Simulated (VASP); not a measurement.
A run of VASP 6.6.1 is set up as follows.

The input INCAR:

```
PREC     = Accurate       # precision mode
ENCUT    = 600            # plane-wave cutoff, eV
EDIFF    = 1E-6           # SCF threshold, eV
ISMEAR   = 0              # smearing method
SIGMA    = 0.1            # smearing width, eV
LREAL    = F              # projectors in reciprocal space
LASPH    = T              # aspherical terms in the spheres
NELM     = 120            # most SCF steps
ALGO     = Normal         # electronic algorithm
ISIF     = 2              # what is computed and relaxed
LWAVE    = F              # write WAVECAR
LCHARG   = F              # write CHGCAR
GGA      = PE             # functional
IVDW     = 12             # dispersion correction
NBANDS   = 11             # bands
GGA_COMPAT= F
```

Contents of KPOINTS:

```
Automatic mesh
0
Gamma
  8 8 8
```

The input POSCAR:

```
BN
1.0
    0.0000000000      1.8050000000      1.8050000000
    1.8050000000      0.0000000000      1.8050000000
    1.8050000000      1.8050000000      0.0000000000
B N
1 1
Direct
    0.0000000000      0.0000000000      0.0000000000
    0.2500000000      0.2500000000      0.2500000000
```

Potentials or basis: VASP PAW PBE potentials, release 64 (B, N).

The run is started by

```sh
$ cat potpaw_PBE.64/B/POTCAR potpaw_PBE.64/N/POTCAR > POTCAR
$ mpirun -np 1 vasp_std > vasp.out
```

(1) What does it give for the band gap on the k mesh?

(2) Predict the dispersion energy per atom.

(3) Predict the pressure.

Answers

(1) 4.46 eV (least direct gap 8.84 eV).

(2) -0.210 eV.

(3) -1.1 GPa.

The PBE+D3(BJ) single point behind this (2 atoms in its input) needed 5.2 s (wall time) on one MPI rank of Intel Xeon 8481C. The host was shared with other jobs.
